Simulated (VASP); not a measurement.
# YLu2F (R-3m) in VASP: single point with PBE

Aim: the single point of YLu2F with PBE.

Program: VASP 6.6.1. These are calculated values, not measurements. Logs are shortened: lines on timing, memory, paths and dates and some standing lists are left out, and cuts for length are marked.

**1. The cell of the first run**

It takes space group R-3m (No. 166, trigonal). The conventional cell has a = 5.399 Å, b = 5.399 Å, c = 9.602 Å, α = 90.00°, β = 90.00°, γ = 120.00°. Y (site symmetry -3m) has 8 Lu at 3.12 Å and 6 F at 3.50 Å within 4.1 Å. Within 2.2 Å of Lu (site symmetry 3m) lie 1 F at 1.68 Å. Within 2.2 Å of F (site symmetry -3m) lie 2 Lu at 1.68 Å.

The cell was generated, and may not be a known phase.

**2. Single point, PBE**

Input file INCAR:

```
SYSTEM = YLu2F
PREC = Accurate
ENCUT = 520
EDIFF = 1E-7
ISMEAR = 0
SIGMA = 0.1
LREAL = .False.
LASPH = .True.
NELM = 80
ALGO = Normal
ISIF = 2
LWAVE = .False.
LCHARG = .False.
GGA = PE
NBANDS = 42
```

Input file KPOINTS:

```
regular mesh
0
Gamma
  6 6 6
  0 0 0
```

Input file POSCAR:

```
YLu2F
1.0
    2.6993039400      1.5584438600      3.2006644900
   -2.6993039400      1.5584438600      3.2006644900
    0.0000000000     -3.1168877100      3.2006644900
Y Lu F
1 2 1
Direct
    0.0000000000      0.0000000000      0.0000000000
    0.6750494800      0.6750494800      0.6750494800
    0.3249505200      0.3249505200      0.3249505200
    0.5000000000      0.5000000000      0.5000000000
```

Potentials or basis: VASP PAW PBE potentials, release 64 (Y_sv, Lu, F).

Started as:

```bash
> cat potpaw_PBE.64/Y_sv/POTCAR potpaw_PBE.64/Lu/POTCAR potpaw_PBE.64/F/POTCAR > POTCAR
> mpirun -np 1 vasp_std > vasp.out
```

OUTCAR:

```text
SYSTEM = YLu2F
   PREC = Accurate
   ENCUT = 520
   EDIFF = 1E-7
   ISMEAR = 0
   LREAL = .False.
   LASPH = .True.
   NELM = 80
   ISIF = 2
   GGA = PE

 ion  position               nearest neighbor table
   1  0.000  0.000  0.000-   2 3.12   2 3.12   3 3.12   3 3.12   2 3.12   3 3.12   3 3.12   2 3.12

   2  0.675  0.675  0.675-   4 1.68   1 3.12   1 3.12   1 3.12   1 3.12   3 3.12   3 3.12   3 3.12
                             3 3.36
   3  0.325  0.325  0.325-   4 1.68   1 3.12   1 3.12   1 3.12   1 3.12   2 3.12   2 3.12   2 3.12
                             2 3.36
   4  0.500  0.500  0.500-   2 1.68   3 1.68

  LATTYP: Found a trigonal (rhomboedric) cell.
 ALAT       =     4.4675767708
 COS(alpha) =     0.2698879360

  Lattice vectors:

 A1 = (   2.6993039400,   1.5584438600,   3.2006644900)
 A2 = (  -2.6993039400,   1.5584438600,   3.2006644900)
 A3 = (   0.0000000000,  -3.1168877100,   3.2006644900)

Analysis of symmetry for initial positions (statically):
=====================================================================
 Subroutine PRICEL returns:
 Original cell was already a primitive cell.

 Routine SETGRP: Setting up the symmetry group for a
 trigonal (rhombohedral) supercell.

 Subroutine GETGRP returns: Found 12 space group operations
 (whereof 12 operations were pure point group operations)
 out of a pool of 12 trial point group operations.

The static configuration has the point symmetry D_3d.

Analysis of symmetry for dynamics (positions and initial velocities):
=====================================================================
 Subroutine PRICEL returns:
 Original cell was already a primitive cell.

 Routine SETGRP: Setting up the symmetry group for a
 trigonal (rhombohedral) supercell.

 Subroutine GETGRP returns: Found 12 space group operations
 (whereof 12 operations were pure point group operations)
 out of a pool of 12 trial point group operations.

The dynamic configuration has the point symmetry D_3d.

 Subroutine INISYM returns: Found 12 space group operations
 (whereof 12 operations are pure point group operations),
 and found     1 'primitive' translations

----------------------------------------------------------------------------------------

                                     Primitive cell

  volume of cell :      80.7857

  direct lattice vectors                    reciprocal lattice vectors
     2.699303940  1.558443860  3.200664490     0.185232938  0.106944287  0.104145041
    -2.699303940  1.558443860  3.200664490    -0.185232938  0.106944287  0.104145041
     0.000000000 -3.116887710  3.200664490     0.000000000 -0.213888573  0.104145041

  length of vectors
     4.467576771  4.467576771  4.467576768     0.237896010  0.237896010  0.237896010

  position of ions in fractional coordinates (direct lattice)
     0.000000000  0.000000000  0.000000000
     0.675049480  0.675049480  0.675049480
     0.324950520  0.324950520  0.324950520
     0.500000000  0.500000000  0.500000000

  ion indices of the primitive-cell ions
   primitive index   ion index
                 1           1
                 2           2
                 3           3
                 4           4

----------------------------------------------------------------------------------------

 KPOINTS: regular mesh

Automatic generation of k-mesh.
 Grid dimensions read from file:
 generate k-points for:    6    6    6

 Generating k-lattice:

  Cartesian coordinates                     Fractional coordinates (reciprocal lattice)
     0.030872156  0.017824048  0.017357507     0.166666667 -0.000000000  0.000000000
    -0.030872156  0.017824048  0.017357507    -0.000000000  0.166666667  0.000000000
     0.000000000 -0.035648096  0.017357507    -0.000000000 -0.000000000  0.166666667

  Length of vectors
     0.039649335  0.039649335  0.039649335

  Shift w.r.t. Gamma in fractional coordinates (k-lattice)
     0.000000000  0.000000000  0.000000000

 Subroutine IBZKPT returns following result:
 ===========================================

 Found     32 irreducible k-points:

 Following reciprocal coordinates:
            Coordinates               Weight
  0.000000  0.000000  0.000000      1.000000
  0.166667 -0.000000  0.000000      6.000000
  0.333333  0.000000  0.000000      6.000000
  0.500000 -0.000000  0.000000      3.000000
  0.166667  0.166667  0.000000      6.000000
  0.333333  0.166667  0.000000     12.000000
[... 16 lines left out ...]
  0.500000  0.500000  0.166667      6.000000
 -0.333333  0.500000  0.166667     12.000000
 [... further k-points ...]
   k-points           NKPTS =     32   k-points in BZ     NKDIM =     32   number of bands    NBANDS=     42
   number of dos      NEDOS =    301   number of ions     NIONS =      4
   total plane-waves  NPLWV =  46656
   dimension x,y,z NGX =    36 NGY =   36 NGZ =   36
   dimension x,y,z NGXF=    72 NGYF=   72 NGZF=   72
   ions per type =               1   2   1
   NGX,Y,Z   is equivalent  to a cutoff of  13.40, 13.40, 13.40 a.u.
   NGXF,Y,Z  is equivalent  to a cutoff of  26.79, 26.79, 26.79 a.u.
 SYSTEM =  YLu2F
   PREC   = accura    normal or accurate (medium, high low for compatibility)
   ISTART =      0    job   : 0-new  1-cont  2-samecut
   ICHARG =      2    charge: 1-file 2-atom 10-const
   ISPIN  =      1    spin polarized calculation?
   LNONCOLLINEAR =      F non collinear calculations
   LSORBIT =      F    spin-orbit coupling
   LASPH  =      T    aspherical Exc in radial PAW
   ENCUT  =  520.0 eV  38.22 Ry    6.18 a.u.   8.31  8.31  8.31*2*pi/ulx,y,z
   NELM   =     80;   NELMIN=  2; NELMDL= -5     # of ELM steps
   EDIFF  = 0.1E-06   stopping-criterion for ELM
   LREAL  =      F    real-space projection
   EDIFFG = 0.1E-05   stopping-criterion for IOM
   NSW    =      0    number of steps for IOM
   IBRION =     -1    ionic relax: 0-MD 1-quasi-New 2-CG
   NFREE  =      0    steps in history (QN), initial steepest desc. (CG)
   ISIF   =      2    stress and relaxation
   ISYM   =      2    0-nonsym 1-usesym 2-fastsym
   POTIM  = 0.5000    time-step for ionic-motion
   TEBEG  =    0.0;   TEEND  =   0.0 temperature during run
   PSTRESS=    0.0 pullay stress
   NELECT =      68.0000    total number of electrons
   NUPDOWN=      -1.0000    fix difference up-down
   EMIN   =  10.00;   EMAX   =-10.00  energy-range for DOS
   EFERMI =   0.00;   METHOD = LEGACY
   ISMEAR =     0;   SIGMA  =   0.10  broadening in eV -4-tet -1-fermi 0-gaus
   EFERMI_NEDOS =   21; number of points for ismear=-14 and -15
   IALGO  =     38    algorithm
   IMIX   =      4    mixing-type and parameters
     AMIX     =   0.40;   BMIX     =  1.00
     AMIX_MAG =   1.60;   BMIX_MAG =  1.00
  volume/ion in A,a.u.               =      20.20       136.29
  Fermi-wavevector in a.u.,A,eV,Ry     =   1.545728  2.921002 32.508052  2.389274
  Thomas-Fermi vector in A             =   2.651065
   LORBIT       =      0    0 simple, 1 ext, 2 COOP (PROOUT), +10 PAW based schemes
   GGA     = PE    functional components
   LHFCALC =     F    Hartree Fock is set to
   AEXX    =    0.0000 exact exchange contribution
   IVDW    =     0    specifies the selected vdW correction
   LEPSILON=     F    determine dielectric tensor
   LRPA    =     F    only Hartree local field effects (RPA)
 non-spin polarized calculation
 Gauss-broadening in eV      SIGMA  =   0.10
  energy-cutoff  :      520.00
  volume of cell :       80.79
 maximum number of plane-waves:      2193
 NGX is ok and might be reduce to    36

 number of electron      68.0000025 magnetization

 Free energy of the ion-electron system (eV)
  ---------------------------------------------------
  ext. energy  EPLUGINS =         0.00000000
  ---------------------------------------------------
  free energy    TOTEN  =       -13.83062126 eV

  energy without entropy =      -13.80191275  energy(sigma->0) =      -13.81626700

 E-fermi :   3.9579     XC(G=0): -11.1129

 val. band max:        3.9497247885   @ k =  -0.1667   0.3333   0.1667
 cond. band min:       3.9640589963   @ k =   0.5000   0.5000   0.3333
 fundamental gap:      0.0143342078
 Fermi energy:         3.9578724348

 k-point     1 :       0.0000    0.0000    0.0000
  band No.  band energies     occupation
      1     -52.3387      2.00000
      2     -52.2442      2.00000
      3     -38.3234      2.00000
      4     -28.5966      2.00000
      5     -24.4413      2.00000
      6     -23.1218      2.00000
[... 34 lines left out ...]
     41       7.2741      0.00000
     42       7.2741      0.00000

 k-point     2 :       0.1667   -0.0000    0.0000
  band No.  band energies     occupation
      1     -52.3346      2.00000
      2     -52.2482      2.00000
      3     -38.3236      2.00000
      4     -28.6030      2.00000
      5     -24.4355      2.00000
      6     -23.1371      2.00000
[... 34 lines left out ...]
     41       7.1848      0.00000
     42       7.6254      0.00000

 k-point     3 :       0.3333    0.0000    0.0000
  band No.  band energies     occupation
      1     -52.3250      2.00000
      2     -52.2574      2.00000
      3     -38.3238      2.00000
      4     -28.6153      2.00000
      5     -24.4241      2.00000
      6     -23.1642      2.00000
[... 34 lines left out ...]
     41       7.5729      0.00000
     42       8.3441      0.00000

 k-point     4 :       0.5000   -0.0000    0.0000
  band No.  band energies     occupation
      1     -52.3191      2.00000
      2     -52.2632      2.00000
      3     -38.3240      2.00000
      4     -28.6216      2.00000
      5     -24.4186      2.00000
      6     -23.1765      2.00000
[... 844 lines left out ...]
     41       7.8595      0.00000
     42       8.4432      0.00000

 k-point    23 :       0.5000    0.5000    0.1667
  band No.  band energies     occupation
      1     -52.3000      2.00000
      2     -52.2817      2.00000
      3     -38.3225      2.00000
      4     -28.6544      2.00000
      5     -24.3884      2.00000
      6     -23.2641      2.00000
[... 34 lines left out ...]
     41       6.9282      0.00000
     42       7.9883      0.00000

 k-point    24 :      -0.3333    0.5000    0.1667
  band No.  band energies     occupation
      1     -52.3001      2.00000
      2     -52.2817      2.00000
      3     -38.3231      2.00000
      4     -28.6487      2.00000
      5     -24.3899      2.00000
      6     -23.2519      2.00000
[... 34 lines left out ...]
     41       7.5273      0.00000
     42       8.5106      0.00000

 [... further k-points ...]

------------------------ aborting loop because EDIFF is reached ----------------------------------------

  FORCE on cell =-STRESS in cart. coord.  units (eV):
  Direction    XX          YY          ZZ          XY          YZ          ZX
  --------------------------------------------------------------------------------------
  -------------------------------------------------------------------------------------
  Total       10.8019801     10.8019801     56.5921952      0.0000000      0.0000001      0.0000000
  in kB      214.2296629    214.2296630   1122.3615264      0.0000000      0.0000012      0.0000000
  external PRESSURE =     516.9402841 kB  Pullay stress =       0.0000000 kB

 VOLUME and BASIS-vectors are now :
 -----------------------------------------------------------------------------
  energy-cutoff  :      520.00
  volume of cell :       80.79
      direct lattice vectors                 reciprocal lattice vectors
     2.699303940  1.558443860  3.200664490     0.185232938  0.106944287  0.104145041
    -2.699303940  1.558443860  3.200664490    -0.185232938  0.106944287  0.104145041
     0.000000000 -3.116887710  3.200664490     0.000000000 -0.213888573  0.104145041

 POSITION                                       TOTAL-FORCE (eV/Angst)
 -----------------------------------------------------------------------------------
      0.00000      0.00000      0.00000         0.000000     -0.000000     -0.000000
      0.00000      0.00000      6.48182         0.000000      0.000000     14.475810
      0.00000      0.00000      3.12017         0.000000     -0.000000    -14.475810
      0.00000      0.00000      4.80100         0.000000     -0.000000     -0.000000
 -----------------------------------------------------------------------------------
    total drift:                               -0.000000      0.000000      0.000000

  FREE ENERGIE OF THE ION-ELECTRON SYSTEM (eV)
  ---------------------------------------------------
  free  energy   TOTEN  =       -13.8306212559 eV

  energy  without entropy=      -13.8019127515  energy(sigma->0) =      -13.81626700
```

Wall time 3.1 min (1 thread of Intel Xeon (Emerald Rapids), shared host); peak memory 0.28 GiB.

Results:

* Free energy: -13.8306 eV
* Pressure: 51.7 GPa
* Largest force: 14.476 eV/Å
* Band gap on the k mesh: zero (bands 34 and 35 overlap by 0.75 eV)

Forces in eV/Å, atoms in the order of the input:
```
Y     0.000   0.000   0.000
Lu    0.000   0.000  14.476
Lu    0.000   0.000 -14.476
F     0.000   0.000   0.000
```

Stress tensor (GPa, compression positive):
```
 21.42   0.00   0.00
  0.00  21.42   0.00
  0.00   0.00 112.24
```

Caveat: the stress differs along the axes, from 21 to 112 GPa; spin-orbit coupling is left out, which moves the levels of the heavy elements; forces of over 1 eV/Å act on the atoms, so gaps and moduli don't describe the material at rest.
